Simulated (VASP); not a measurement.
# Mg3ZnC (Pm-3m) in VASP: notebook, part 2 of 2

VASP 6.6.1. The steps go on from the part before.

**3. Single point, PBEsol**

This run uses another cell than the first one, of 17.12 Å³/atom.

Input file INCAR:

```
SYSTEM = Mg3ZnC
PREC     = Accurate       ! precision mode
ENCUT    = 600            ! plane-wave cutoff, eV
EDIFF    = 1E-6           ! SCF threshold, eV
ISMEAR   = 1              ! smearing method
SIGMA    = 0.1            ! smearing width, eV
LREAL    = .FALSE.        ! projectors in reciprocal space
LASPH    = .TRUE.         ! aspherical terms in the spheres
NELM     = 120            ! most SCF steps
ALGO     = Normal         ! electronic algorithm
ISIF     = 2              ! what is computed and relaxed
LWAVE    = .FALSE.        ! write WAVECAR
LCHARG   = .TRUE.         ! write CHGCAR
GGA      = PS             ! functional
LELF     = .TRUE.         ! ELF
LVHAR    = .TRUE.       
NBANDS   = 19             ! bands
GGA_COMPAT= .FALSE.
```

Input file KPOINTS:

```
Automatic mesh
0
G
  5 5 5
  0 0 0
```

Input file POSCAR:

```
Mg3ZnC
1.0
    4.4069310000      0.0000000000      0.0000000000
    0.0000000000      4.4069310000      0.0000000000
    0.0000000000      0.0000000000      4.4069310000
Mg Zn C
3 1 1
Direct
    0.0000000000      0.5000000000      0.5000000000
    0.5000000000      0.5000000000      0.0000000000
    0.5000000000      0.0000000000      0.5000000000
    0.0000000000      0.0000000000      0.0000000000
    0.5000000000      0.5000000000      0.5000000000
```

Potentials or basis: VASP PAW PBE potentials, release 64 (Mg, Zn, C).

Started as:

```
$ cat potpaw_PBE.64/Mg/POTCAR potpaw_PBE.64/Zn/POTCAR potpaw_PBE.64/C/POTCAR > POTCAR
$ mpirun -np 1 vasp_std > vasp.out
```

OUTCAR:

```text
SYSTEM = Mg3ZnC
   PREC = Accurate
   ENCUT = 600
   EDIFF = 1E-6
   ISMEAR = 1
   LREAL = .FALSE.
   LASPH = .TRUE.
   NELM = 120
   ISIF = 2
   GGA = PS

 ion  position               nearest neighbor table
   1  0.000  0.500  0.500-   5 2.20   5 2.20   4 3.12   2 3.12   2 3.12   4 3.12   3 3.12   4 3.12
                             4 3.12   2 3.12   3 3.12   3 3.12   2 3.12   3 3.12
   2  0.500  0.500  0.000-   5 2.20   5 2.20   4 3.12   1 3.12   1 3.12   3 3.12   3 3.12   3 3.12
                             4 3.12   3 3.12   1 3.12   4 3.12   1 3.12   4 3.12
   3  0.500  0.000  0.500-   5 2.20   5 2.20   4 3.12   1 3.12   2 3.12   4 3.12   1 3.12   2 3.12
                             2 3.12   2 3.12   1 3.12   4 3.12   4 3.12   1 3.12
   4  0.000  0.000  0.000-   1 3.12   2 3.12   3 3.12   1 3.12   3 3.12   1 3.12   2 3.12   1 3.12
                             2 3.12   3 3.12   3 3.12   2 3.12
   5  0.500  0.500  0.500-   1 2.20   2 2.20   3 2.20   2 2.20   3 2.20   1 2.20

  LATTYP: Found a simple cubic cell.
 ALAT       =     4.4069310000

  Lattice vectors:

 A1 = (   4.4069310000,   0.0000000000,   0.0000000000)
 A2 = (   0.0000000000,   4.4069310000,   0.0000000000)
 A3 = (   0.0000000000,   0.0000000000,   4.4069310000)

Analysis of symmetry for initial positions (statically):
=====================================================================
 Subroutine PRICEL returns:
 Original cell was already a primitive cell.

 Routine SETGRP: Setting up the symmetry group for a
 simple cubic supercell.

 Subroutine GETGRP returns: Found 48 space group operations
 (whereof 48 operations were pure point group operations)
 out of a pool of 48 trial point group operations.

The static configuration has the point symmetry O_h .

Analysis of symmetry for dynamics (positions and initial velocities):
=====================================================================
 Subroutine PRICEL returns:
 Original cell was already a primitive cell.

 Routine SETGRP: Setting up the symmetry group for a
 simple cubic supercell.

 Subroutine GETGRP returns: Found 48 space group operations
 (whereof 48 operations were pure point group operations)
 out of a pool of 48 trial point group operations.

The dynamic configuration has the point symmetry O_h .

 Subroutine INISYM returns: Found 48 space group operations
 (whereof 48 operations are pure point group operations),
 and found     1 'primitive' translations

----------------------------------------------------------------------------------------

                                     Primitive cell

  volume of cell :      85.5872

  direct lattice vectors                    reciprocal lattice vectors
     4.406931000  0.000000000  0.000000000     0.226915284  0.000000000  0.000000000
     0.000000000  4.406931000  0.000000000     0.000000000  0.226915284  0.000000000
     0.000000000  0.000000000  4.406931000     0.000000000  0.000000000  0.226915284

  length of vectors
     4.406931000  4.406931000  4.406931000     0.226915284  0.226915284  0.226915284

  position of ions in fractional coordinates (direct lattice)
     0.000000000  0.500000000  0.500000000
     0.500000000  0.500000000  0.000000000
     0.500000000  0.000000000  0.500000000
     0.000000000  0.000000000  0.000000000
     0.500000000  0.500000000  0.500000000

  ion indices of the primitive-cell ions
   primitive index   ion index
[... 38 lines left out ...]
  0.400000  0.200000  0.000000     24.000000
  0.400000  0.400000  0.000000     12.000000
  0.200000  0.200000  0.200000      8.000000
  0.400000  0.200000  0.200000     24.000000
  0.400000  0.400000  0.200000     24.000000
  0.400000  0.400000  0.400000      8.000000
   k-points           NKPTS =     10   k-points in BZ     NKDIM =     10   number of bands    NBANDS=     19
   number of dos      NEDOS =    301   number of ions     NIONS =      5
   total plane-waves  NPLWV =  46656
   dimension x,y,z NGX =    36 NGY =   36 NGZ =   36
   dimension x,y,z NGXF=    72 NGYF=   72 NGZF=   72
   ions per type =               3   1   1
   NGX,Y,Z   is equivalent  to a cutoff of  13.58, 13.58, 13.58 a.u.
   NGXF,Y,Z  is equivalent  to a cutoff of  27.16, 27.16, 27.16 a.u.
 SYSTEM =  Mg3ZnC
   PREC   = accura    normal or accurate (medium, high low for compatibility)
   ISTART =      0    job   : 0-new  1-cont  2-samecut
   ICHARG =      2    charge: 1-file 2-atom 10-const
   ISPIN  =      1    spin polarized calculation?
   LNONCOLLINEAR =      F non collinear calculations
   LSORBIT =      F    spin-orbit coupling
   LASPH  =      T    aspherical Exc in radial PAW
   ENCUT  =  600.0 eV  44.10 Ry    6.64 a.u.   8.80  8.80  8.80*2*pi/ulx,y,z
   NELM   =    120;   NELMIN=  2; NELMDL= -5     # of ELM steps
   EDIFF  = 0.1E-05   stopping-criterion for ELM
   LREAL  =      F    real-space projection
   EDIFFG = 0.1E-04   stopping-criterion for IOM
   NSW    =      0    number of steps for IOM
   IBRION =     -1    ionic relax: 0-MD 1-quasi-New 2-CG
   NFREE  =      0    steps in history (QN), initial steepest desc. (CG)
   ISIF   =      2    stress and relaxation
   ISYM   =      2    0-nonsym 1-usesym 2-fastsym
   POTIM  = 0.5000    time-step for ionic-motion
   TEBEG  =    0.0;   TEEND  =   0.0 temperature during run
   PSTRESS=    0.0 pullay stress
   NELECT =      22.0000    total number of electrons
   NUPDOWN=      -1.0000    fix difference up-down
   EMIN   =  10.00;   EMAX   =-10.00  energy-range for DOS
   EFERMI =   0.00;   METHOD = LEGACY
   ISMEAR =     1;   SIGMA  =   0.10  broadening in eV -4-tet -1-fermi 0-gaus
   EFERMI_NEDOS =   21; number of points for ismear=-14 and -15
   IALGO  =     38    algorithm
   IMIX   =      4    mixing-type and parameters
     AMIX     =   0.40;   BMIX     =  1.00
     AMIX_MAG =   1.60;   BMIX_MAG =  1.00
  volume/ion in A,a.u.               =      17.12       115.51
  Fermi-wavevector in a.u.,A,eV,Ry     =   1.040909  1.967033 14.741800  1.083492
  Thomas-Fermi vector in A             =   2.175506
   LORBIT       =      0    0 simple, 1 ext, 2 COOP (PROOUT), +10 PAW based schemes
   GGA     = PS    functional components
   LHFCALC =     F    Hartree Fock is set to
   AEXX    =    0.0000 exact exchange contribution
   IVDW    =     0    specifies the selected vdW correction
   LEPSILON=     F    determine dielectric tensor
   LRPA    =     F    only Hartree local field effects (RPA)
 non-spin polarized calculation
 Methfessel and Paxton  Order N= 1 SIGMA  =   0.10
  energy-cutoff  :      600.00
  volume of cell :       85.59
 maximum number of plane-waves:      2897
 NGX is ok and might be reduce to    36

 number of electron      21.9999993 magnetization

 Free energy of the ion-electron system (eV)
  ---------------------------------------------------
  ext. energy  EPLUGINS =         0.00000000
  ---------------------------------------------------
  free energy    TOTEN  =       -15.39713509 eV

  energy without entropy =      -15.40081770  energy(sigma->0) =      -15.39836262

 E-fermi :   2.8658     XC(G=0):  -9.5664

 val. band max:        2.8031156130   @ k =   0.4000   0.2000   0.2000
 cond. band min:       2.9348332080   @ k =   0.2000   0.2000   0.0000
 fundamental gap:      0.1317175950
 Fermi energy:         2.8657537912

 k-point     1 :       0.0000    0.0000    0.0000
  band No.  band energies     occupation
      1      -7.7219      2.00000
      2      -4.2123      2.00000
      3      -4.2123      2.00000
      4      -4.1591      2.00000
      5      -4.1591      2.00000
      6      -4.1591      2.00000
[... 197 lines left out ...]
      6      -4.1304      2.00000
[... 11 lines left out ...]
     18      12.8929      0.00000
     19      12.8929      0.00000

------------------------ aborting loop because EDIFF is reached ----------------------------------------

  FORCE on cell =-STRESS in cart. coord.  units (eV):
  Direction    XX          YY          ZZ          XY          YZ          ZX
  --------------------------------------------------------------------------------------
  -------------------------------------------------------------------------------------
  Total       -1.1761776     -1.1761776     -1.1761776      0.0000000      0.0000000      0.0000000
  in kB      -22.0178405    -22.0178405    -22.0178405      0.0000000      0.0000000      0.0000000
  external PRESSURE =     -22.0178405 kB  Pullay stress =       0.0000000 kB

 VOLUME and BASIS-vectors are now :
 -----------------------------------------------------------------------------
  energy-cutoff  :      600.00
  volume of cell :       85.59
      direct lattice vectors                 reciprocal lattice vectors
     4.406931000  0.000000000  0.000000000     0.226915284  0.000000000  0.000000000
     0.000000000  4.406931000  0.000000000     0.000000000  0.226915284  0.000000000
     0.000000000  0.000000000  4.406931000     0.000000000  0.000000000  0.226915284

 POSITION                                       TOTAL-FORCE (eV/Angst)
 -----------------------------------------------------------------------------------
      0.00000      2.20347      2.20347         0.000000      0.000000      0.000000
      2.20347      2.20347      0.00000         0.000000      0.000000      0.000000
      2.20347      0.00000      2.20347         0.000000      0.000000      0.000000
      0.00000      0.00000      0.00000         0.000000      0.000000      0.000000
      2.20347      2.20347      2.20347         0.000000      0.000000      0.000000
 -----------------------------------------------------------------------------------
    total drift:                                0.000000      0.000000      0.000000

  FREE ENERGIE OF THE ION-ELECTRON SYSTEM (eV)
  ---------------------------------------------------
  free  energy   TOTEN  =       -15.3971350852 eV

  energy  without entropy=      -15.4008177041  energy(sigma->0) =      -15.39836262
```

It took 29 s on 1 thread of Intel Xeon (Emerald Rapids), shared host; peak memory 0.21 GiB.

Results:

```
Free energy            : -15.3971 eV
Pressure               : -2.2 GPa
Band gap on the k mesh : zero (bands 11 and 12 overlap by 2.97 eV)
```

Caveat: the PAW data sets were made with another functional, which shifts forces and pressure a little.

**4. Single point, PBEsol**

This run uses another cell than the first one, of 16.43 Å³/atom.

Input file INCAR:

```
PREC = Accurate ; ENCUT = 600
EDIFF = 1E-6 ; ISMEAR = 1
SIGMA = 0.1 ; LREAL = False
LASPH = True ; NELM = 120
ALGO = Normal ; ISIF = 2
LWAVE = False ; LCHARG = True
GGA = PS ; LELF = True
LVHAR = True ; NBANDS = 19
GGA_COMPAT = False
```

Input file KPOINTS:

```
Automatic mesh
0
Gamma
  5 5 5
```

POSCAR, as its differences from that of step 3:

```diff
@@ -2,5 +2,5 @@
 1.0
-    4.4069310000      0.0000000000      0.0000000000
-    0.0000000000      4.4069310000      0.0000000000
-    0.0000000000      0.0000000000      4.4069310000
+    4.3473705772      0.0000000000      0.0000000000
+    0.0000000000      4.3473705772      0.0000000000
+    0.0000000000      0.0000000000      4.3473705772
 Mg Zn C
```

Started as:

```
$ cat potpaw_PBE.64/Mg/POTCAR potpaw_PBE.64/Zn/POTCAR potpaw_PBE.64/C/POTCAR > POTCAR
$ mpirun -np 1 vasp_std > vasp.out
```

It took 22 s on 1 thread of Intel Xeon 8481C, shared host; peak memory 0.21 GiB.

The run converged. Its results:

```
Free energy            : -15.4163 eV
Pressure               : 0.4 GPa
Band gap on the k mesh : zero (bands 11 and 12 overlap by 3.11 eV)
```

Levels at points of the mesh, in eV from the Fermi level:
```tsv
k point	band 7	band 8	band 9	band 10	band 11	band 12	band 13	band 14
(0.00, 0.00, 0.00)	-5.20	-2.66	-2.66	-2.66	1.79	1.79	2.83	2.83
```

Caveat: the PAW data sets were made with another functional, which shifts forces and pressure a little.

**5. Single point, PBEsol**

This run uses another cell than the first one, of 17.46 Å³/atom.

Input file INCAR:

```
SYSTEM = Mg3ZnC
PREC = Accurate
ENCUT = 600
EDIFF = 1E-6
ISMEAR = 1
SIGMA = 0.1
LREAL = .FALSE.
LASPH = .TRUE.
NELM = 120
ALGO = Normal
ISIF = 2
LWAVE = .FALSE.
LCHARG = .FALSE.
GGA = PS
NBANDS = 19
GGA_COMPAT = .FALSE.
```

Input file KPOINTS:

```
regular mesh
0
G
  5 5 5
  0 0 0
```

POSCAR, as its differences from that of step 4:

```diff
@@ -2,5 +2,5 @@
 1.0
-    4.3473705772      0.0000000000      0.0000000000
-    0.0000000000      4.3473705772      0.0000000000
-    0.0000000000      0.0000000000      4.3473705772
+    4.4361168241      0.0000000000      0.0000000000
+    0.0000000000      4.4361168241      0.0000000000
+    0.0000000000      0.0000000000      4.4361168241
 Mg Zn C
```

Started as:

```
$ cat potpaw_PBE.64/Mg/POTCAR potpaw_PBE.64/Zn/POTCAR potpaw_PBE.64/C/POTCAR > POTCAR
$ mpirun -np 1 vasp_std > vasp.out
```

It took 20 s on 1 thread of Intel Xeon 8481C, shared host; peak memory 0.21 GiB.

Results (log left out):

```yaml
Free_energy: -15.3680 eV
Pressure: -3.3 GPa
Band_gap_on_the_k_mesh: zero (bands 11 and 12 overlap by 2.90 eV)
```

Levels at points of the mesh, in eV from the Fermi level:
```csv
k point,band 8,band 9,band 10,band 11,band 12,band 13
"(0.00, 0.00, 0.00)",-2.55,-2.55,-2.55,1.68,1.68,2.72
```

Caveat: the cell stands under tension; the PAW data sets were made with another functional, which shifts forces and pressure a little.

**6. The runs side by side**

```tsv
cell	gap on the mesh (eV)	pressure (GPa)
a = 4.377 Å, 5 atoms	none	-1.0
a = 4.407 Å, 5 atoms	none	-2.2
a = 4.347 Å, 5 atoms	none	0.4
a = 4.436 Å, 5 atoms	none	-3.3
```

Alike in all rows: task single point; level PBEsol; potentials or basis VASP PAW PBE potentials, release 64 (Mg, Zn, C); no spin polarisation; k mesh 5 × 5 × 5; cutoff (eV) 600; smearing methfessel-paxton 0.1 eV.

Caveats: the PAW data sets were made with another functional, which shifts forces and pressure a little; the cell stands under tension (at least some runs).

Total energies depend on the potentials used, so only differences within one code and one set of settings carry meaning.

The gap in the log of VASP goes by the Fermi energy; the results here count the filled bands.